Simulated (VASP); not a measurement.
# NbCd3 (P1) in VASP: single point with PBE

Aim: the single point of NbCd3 with PBE.

All numbers are computed with VASP 6.6.1; they aren't measurements. Logs are shortened: lines on timing, memory, paths and dates and some standing lists are left out, and cuts for length are marked.

### 1 The cell of the first run

The typed cell holds 4 atoms: a = 4.128 Å, b = 4.218 Å, c = 4.203 Å, α = 87.75°, β = 89.57°, γ = 89.18°.

### 2 Single point, PBE

Input file INCAR:

```
SYSTEM = NbCd3
  PREC = Accurate
  ENCUT = 500
  EDIFF = 1E-6
  ISMEAR = 0
  SIGMA = 0.1
  LREAL = .FALSE.
  LASPH = .TRUE.
  NELM = 120
  ALGO = Normal
  ISIF = 2
  LWAVE = .FALSE.
  LCHARG = .TRUE.
  GGA = PE
  LELF = .TRUE.
  LVHAR = .TRUE.
  NBANDS = 32
  GGA_COMPAT = .FALSE.
```

Input file KPOINTS:

```
Automatic mesh
0
G
  2 2 2
  0 0 0
```

Input file POSCAR:

```
NbCd3
1.0
    4.1275770494      0.0297781177      0.0151699194
    0.0297781177      4.2166488315      0.0825767667
    0.0151699194      0.0825767667      4.2025931895
Nb Cd
1 3
Direct
   -0.0138188106      0.0402971497     -0.0160814235
    0.0222238346      0.5395228676      0.5031391358
    0.4628342000      0.0106915914      0.4784267595
    0.5358721514      0.5373569944     -0.0529967826
```

Potentials or basis: VASP PAW PBE potentials, release 64 (Nb_sv, Cd).

On the command line:

```console
> cat potpaw_PBE.64/Nb_sv/POTCAR potpaw_PBE.64/Cd/POTCAR > POTCAR
> mpirun -np 1 vasp_std > vasp.out
```

OUTCAR:

```text
SYSTEM = NbCd3
   PREC = Accurate
   ENCUT = 500
   EDIFF = 1E-6
   ISMEAR = 0
   LREAL = .FALSE.
   LASPH = .TRUE.
   NELM = 120
   ISIF = 2
   GGA = PE

 ion  position               nearest neighbor table
   1  0.986  0.040  0.984-   4 2.78   4 2.85   2 2.87   3 2.87   3 2.89   2 2.98   2 2.98   3 2.99
                             3 3.05   4 3.09   2 3.10   4 3.11
   2  0.022  0.540  0.503-   3 2.71   4 2.73   4 2.83   3 2.86   1 2.87   1 2.98   1 2.98   3 3.02
                             4 3.09   1 3.10   4 3.14   3 3.24
   3  0.463  0.011  0.478-   2 2.71   4 2.76   2 2.86   1 2.87   1 2.89   1 2.99   2 3.02   4 3.05
                             1 3.05   4 3.06   4 3.10   2 3.24
   4  0.536  0.537  0.947-   2 2.73   3 2.76   1 2.78   2 2.83   1 2.85   3 3.05   3 3.06   1 3.09
                             2 3.09   3 3.10   1 3.11   2 3.14

  LATTYP: Found a triclinic cell.
 ALAT       =     4.2034317605
 B/A-ratio  =     1.3885199090
 C/A-ratio  =     1.7340498623
 COS(alpha) =     0.0000448158
 COS(beta)  =     0.5951861073
 COS(gamma) =     0.6918348155

  Lattice vectors:

 A1 = (  -0.0151699194,  -0.0825767667,  -4.2025931895)
 A2 = (   0.0146081983,   4.1340720648,  -4.1200164228)
 A3 = (   4.0826290123,  -4.2694474805,  -4.2700000368)

Analysis of symmetry for initial positions (statically):
=====================================================================
 Subroutine PRICEL returns:
 Original cell was already a primitive cell.

 Routine SETGRP: Setting up the symmetry group for a
 triclinic supercell.

 Subroutine GETGRP returns: Found  1 space group operations
 (whereof  1 operations were pure point group operations)
 out of a pool of  2 trial point group operations.

The static configuration has the point symmetry C_1 .

Analysis of symmetry for dynamics (positions and initial velocities):
=====================================================================
 Subroutine PRICEL returns:
 Original cell was already a primitive cell.

 Routine SETGRP: Setting up the symmetry group for a
 triclinic supercell.

 Subroutine GETGRP returns: Found  1 space group operations
 (whereof  1 operations were pure point group operations)
 out of a pool of  2 trial point group operations.

The dynamic configuration has the point symmetry C_1 .

 Subroutine INISYM returns: Found  1 space group operations
 (whereof  1 operations are pure point group operations),
 and found     1 'primitive' translations

----------------------------------------------------------------------------------------

                                     Primitive cell

  volume of cell :      73.1114

  direct lattice vectors                    reciprocal lattice vectors
     4.127577049  0.029778118  0.015169919     0.242288202 -0.001694572 -0.000841281
     0.029778118  4.216648831  0.082576767    -0.001694572  0.237258297 -0.004655772
     0.015169919  0.082576767  4.202593189    -0.000841281 -0.004655772  0.238042841

  length of vectors
     4.127712340  4.217562451  4.203431761     0.242295589  0.237310023  0.238089853

  position of ions in fractional coordinates (direct lattice)
     0.986181189  0.040297150  0.983918577
     0.022223835  0.539522868  0.503139136
     0.462834200  0.010691591  0.478426760
     0.535872151  0.537356994  0.947003217

  ion indices of the primitive-cell ions
   primitive index   ion index
                 1           1
                 2           2
                 3           3
                 4           4

----------------------------------------------------------------------------------------

 KPOINTS: Automatic mesh

Automatic generation of k-mesh.
 Grid dimensions read from file:
 generate k-points for:    2    2    2

 Generating k-lattice:

  Cartesian coordinates                     Fractional coordinates (reciprocal lattice)
     0.121144101 -0.000847286 -0.000420640     0.500000000 -0.000000000  0.000000000
    -0.000847286  0.118629148 -0.002327886     0.000000000  0.500000000 -0.000000000
    -0.000420640 -0.002327886  0.119021420     0.000000000  0.000000000  0.500000000

  Length of vectors
     0.121147794  0.118655012  0.119044926

  Shift w.r.t. Gamma in fractional coordinates (k-lattice)
     0.000000000  0.000000000  0.000000000

 Subroutine IBZKPT returns following result:
 ===========================================

 Found      8 irreducible k-points:

 Following reciprocal coordinates:
            Coordinates               Weight
  0.000000  0.000000  0.000000      1.000000
  0.500000 -0.000000 -0.000000      1.000000
  0.000000  0.500000 -0.000000      1.000000
  0.500000  0.500000  0.000000      1.000000
 -0.000000  0.000000  0.500000      1.000000
  0.500000  0.000000  0.500000      1.000000
 -0.000000  0.500000  0.500000      1.000000
  0.500000  0.500000  0.500000      1.000000
   k-points           NKPTS =      8   k-points in BZ     NKDIM =      8   number of bands    NBANDS=     32
   number of dos      NEDOS =    301   number of ions     NIONS =      4
   total plane-waves  NPLWV =  30720
   dimension x,y,z NGX =    30 NGY =   32 NGZ =   32
   dimension x,y,z NGXF=    60 NGYF=   64 NGZF=   64
   ions per type =               1   3
   NGX,Y,Z   is equivalent  to a cutoff of  12.08, 12.61, 12.66 a.u.
   NGXF,Y,Z  is equivalent  to a cutoff of  24.17, 25.23, 25.31 a.u.
 SYSTEM =  NbCd3
   PREC   = accura    normal or accurate (medium, high low for compatibility)
   ISTART =      0    job   : 0-new  1-cont  2-samecut
   ICHARG =      2    charge: 1-file 2-atom 10-const
   ISPIN  =      1    spin polarized calculation?
   LNONCOLLINEAR =      F non collinear calculations
   LSORBIT =      F    spin-orbit coupling
   LASPH  =      T    aspherical Exc in radial PAW
   ENCUT  =  500.0 eV  36.75 Ry    6.06 a.u.   7.53  7.69  7.66*2*pi/ulx,y,z
   NELM   =    120;   NELMIN=  2; NELMDL= -5     # of ELM steps
   EDIFF  = 0.1E-05   stopping-criterion for ELM
   LREAL  =      F    real-space projection
   EDIFFG = 0.1E-04   stopping-criterion for IOM
   NSW    =      0    number of steps for IOM
   IBRION =     -1    ionic relax: 0-MD 1-quasi-New 2-CG
   NFREE  =      0    steps in history (QN), initial steepest desc. (CG)
   ISIF   =      2    stress and relaxation
   ISYM   =      2    0-nonsym 1-usesym 2-fastsym
   POTIM  = 0.5000    time-step for ionic-motion
   TEBEG  =    0.0;   TEEND  =   0.0 temperature during run
   PSTRESS=    0.0 pullay stress
   NELECT =      49.0000    total number of electrons
   NUPDOWN=      -1.0000    fix difference up-down
   EMIN   =  10.00;   EMAX   =-10.00  energy-range for DOS
   EFERMI =   0.00;   METHOD = LEGACY
   ISMEAR =     0;   SIGMA  =   0.10  broadening in eV -4-tet -1-fermi 0-gaus
   EFERMI_NEDOS =   21; number of points for ismear=-14 and -15
   IALGO  =     38    algorithm
   IMIX   =      4    mixing-type and parameters
     AMIX     =   0.40;   BMIX     =  1.00
     AMIX_MAG =   1.60;   BMIX_MAG =  1.00
  volume/ion in A,a.u.               =      18.28       123.35
  Fermi-wavevector in a.u.,A,eV,Ry     =   1.432666  2.707347 27.926406  2.052533
  Thomas-Fermi vector in A             =   2.552269
   LORBIT       =      0    0 simple, 1 ext, 2 COOP (PROOUT), +10 PAW based schemes
   GGA     = PE    functional components
   LHFCALC =     F    Hartree Fock is set to
   AEXX    =    0.0000 exact exchange contribution
   IVDW    =     0    specifies the selected vdW correction
   LEPSILON=     F    determine dielectric tensor
   LRPA    =     F    only Hartree local field effects (RPA)
 non-spin polarized calculation
 Gauss-broadening in eV      SIGMA  =   0.10
  energy-cutoff  :      500.00
  volume of cell :       73.11
 maximum number of plane-waves:      1868
   NGX = 15   NGY = 15   NGZ = 15

 number of electron      48.9999986 magnetization

 Free energy of the ion-electron system (eV)
  ---------------------------------------------------
  ext. energy  EPLUGINS =         0.00000000
  ---------------------------------------------------
  free energy    TOTEN  =       -11.28793914 eV

  energy without entropy =      -11.27962123  energy(sigma->0) =      -11.28378018

 E-fermi :   5.6579     XC(G=0): -12.0724

 val. band max:        5.5852686600   @ k =   0.0000   0.0000   0.0000
 cond. band min:       5.7306150373   @ k =   0.0000   0.0000   0.0000
 fundamental gap:      0.1453463773
 Fermi energy:         5.6579424528

 k-point     1 :       0.0000    0.0000    0.0000
  band No.  band energies     occupation
      1     -49.2509      2.00000
      2     -25.3735      2.00000
      3     -25.3297      2.00000
      4     -25.3238      2.00000
      5      -4.4512      2.00000
      6      -4.2584      2.00000
[... 24 lines left out ...]
     31      11.6465      0.00000
     32      12.9344      0.00000

 k-point     2 :       0.5000   -0.0000   -0.0000
  band No.  band energies     occupation
      1     -49.2499      2.00000
      2     -25.3772      2.00000
      3     -25.3512      2.00000
      4     -25.3307      2.00000
      5      -3.9925      2.00000
      6      -3.8627      2.00000
[... 24 lines left out ...]
     31      11.3818      0.00000
     32      11.5930      0.00000

 k-point     3 :       0.0000    0.5000   -0.0000
  band No.  band energies     occupation
      1     -49.2501      2.00000
      2     -25.3906      2.00000
      3     -25.3380      2.00000
      4     -25.3252      2.00000
      5      -4.1373      2.00000
      6      -4.0008      2.00000
[... 24 lines left out ...]
     31      10.9978      0.00000
     32      11.9375      0.00000

 k-point     4 :       0.5000    0.5000    0.0000
  band No.  band energies     occupation
      1     -49.2493      2.00000
      2     -25.3882      2.00000
      3     -25.3487      2.00000
      4     -25.3370      2.00000
      5      -3.8507      2.00000
      6      -3.7940      2.00000
[... 24 lines left out ...]
     31      12.2979      0.00000
     32      12.9236      0.00000

 k-point     5 :      -0.0000    0.0000    0.5000
  band No.  band energies     occupation
      1     -49.2501      2.00000
      2     -25.3862      2.00000
      3     -25.3433      2.00000
      4     -25.3255      2.00000
      5      -4.0930      2.00000
      6      -4.0066      2.00000
[... 24 lines left out ...]
     31      11.2607      0.00000
     32      11.4159      0.00000

 k-point     6 :       0.5000    0.0000    0.5000
  band No.  band energies     occupation
      1     -49.2493      2.00000
      2     -25.3847      2.00000
      3     -25.3485      2.00000
      4     -25.3412      2.00000
      5      -3.8890      2.00000
      6      -3.8213      2.00000
[... 24 lines left out ...]
     31      12.1508      0.00000
     32      12.9002      0.00000

 k-point     7 :      -0.0000    0.5000    0.5000
  band No.  band energies     occupation
      1     -49.2495      2.00000
      2     -25.3941      2.00000
      3     -25.3494      2.00000
      4     -25.3270      2.00000
      5      -3.8652      2.00000
      6      -3.7592      2.00000
[... 24 lines left out ...]
     31      12.3985      0.00000
     32      13.0597      0.00000

 k-point     8 :       0.5000    0.5000    0.5000
  band No.  band energies     occupation
      1     -49.2490      2.00000
      2     -25.3898      2.00000
      3     -25.3443      2.00000
      4     -25.3438      2.00000
      5      -4.1341      2.00000
      6      -4.0922      2.00000
[... 24 lines left out ...]
     31       9.9882      0.00000
     32      10.1736      0.00000

------------------------ aborting loop because EDIFF is reached ----------------------------------------

  FORCE on cell =-STRESS in cart. coord.  units (eV):
  Direction    XX          YY          ZZ          XY          YZ          ZX
  --------------------------------------------------------------------------------------
  -------------------------------------------------------------------------------------
  Total        5.8405432      7.5591606      4.9438262     -0.3531206     -1.7670363     -0.4018512
  in kB      127.9907118    165.6528016    108.3398947     -7.7383475    -38.7231510     -8.8062386
  external PRESSURE =     133.9944694 kB  Pullay stress =       0.0000000 kB

 VOLUME and BASIS-vectors are now :
 -----------------------------------------------------------------------------
  energy-cutoff  :      500.00
  volume of cell :       73.11
      direct lattice vectors                 reciprocal lattice vectors
     4.127577049  0.029778118  0.015169919     0.242288202 -0.001694572 -0.000841281
     0.029778118  4.216648831  0.082576767    -0.001694572  0.237258297 -0.004655772
     0.015169919  0.082576767  4.202593189    -0.000841281 -0.004655772  0.238042841

 POSITION                                       TOTAL-FORCE (eV/Angst)
 -----------------------------------------------------------------------------------
      4.08666      0.28053      4.15330         0.526836     -0.326734      0.286901
      0.11543      2.31719      2.15938        -0.583897     -0.448826     -1.192844
      1.91796      0.09837      2.01854         1.067622      1.060000     -0.498340
      2.24222      2.36000      4.03237        -1.010560     -0.284439      1.404283
 -----------------------------------------------------------------------------------
    total drift:                                0.000010      0.000335     -0.000281

  FREE ENERGIE OF THE ION-ELECTRON SYSTEM (eV)
  ---------------------------------------------------
  free  energy   TOTEN  =       -11.2879391417 eV

  energy  without entropy=      -11.2796212273  energy(sigma->0) =      -11.28378018
```

Run time: 29 s. Hardware: 1 thread of Intel Xeon (Emerald Rapids), shared host; peak memory 0.17 GiB.

What came out:

- Free energy: -11.2879 eV
- Pressure: 13.4 GPa
- Largest force: 1.753 eV/Å
- Band gap on the k mesh: zero (an odd number of electrons rules out a gap without spin polarisation)

Forces in eV/Å, atoms in the order of the input:
```
Nb   0.527 -0.327  0.287
Cd  -0.584 -0.449 -1.193
Cd   1.068  1.060 -0.498
Cd  -1.011 -0.284  1.404
```

Stress tensor (GPa, compression positive):
```
12.80 -0.77 -0.88
-0.77 16.57 -3.87
-0.88 -3.87 10.83
```

Levels at points of the mesh, in eV from the Fermi level:
```
           k point  band 20  band 21  band 22  band 23  band 24  band 25  band 26  band 27  band 28  band 29
(0.00, 0.00, 0.00)    -7.79    -1.29    -1.03    -0.07     0.07     0.44     1.11     1.16     1.21     5.38
(0.50, 0.00, 0.00)    -6.38    -6.13    -1.15    -1.08    -1.00     1.03     1.16     3.16     4.07     4.15
(0.00, 0.50, 0.00)    -6.58    -6.12    -1.09    -1.00    -0.90     0.88     1.13     3.16     4.11     4.31
(0.50, 0.50, 0.00)    -5.50    -3.59    -3.43    -3.06    -0.54    -0.47     1.09     1.80     2.03     5.43
(0.00, 0.00, 0.50)    -6.63    -6.03    -1.14    -1.02    -0.95     0.93     1.07     3.18     4.16     4.43
(0.50, 0.00, 0.50)    -5.49    -3.69    -3.24    -3.10    -0.54    -0.48     1.14     1.89     2.08     5.36
(0.00, 0.50, 0.50)    -5.60    -3.77    -3.24    -3.19    -0.46    -0.32     1.01     1.65     2.18     5.57
(0.50, 0.50, 0.50)    -3.03    -2.69    -2.57    -2.37    -1.44    -1.23    -1.16     1.44     1.48     3.61
```

Caveat: the k points lie up to 0.76 Å⁻¹ apart, too coarse for converged energies and pressures of a metal; forces of over 1 eV/Å act on the atoms, so gaps and moduli don't describe the material at rest.

The gap in the log of VASP goes by the Fermi energy; the results here count the filled bands.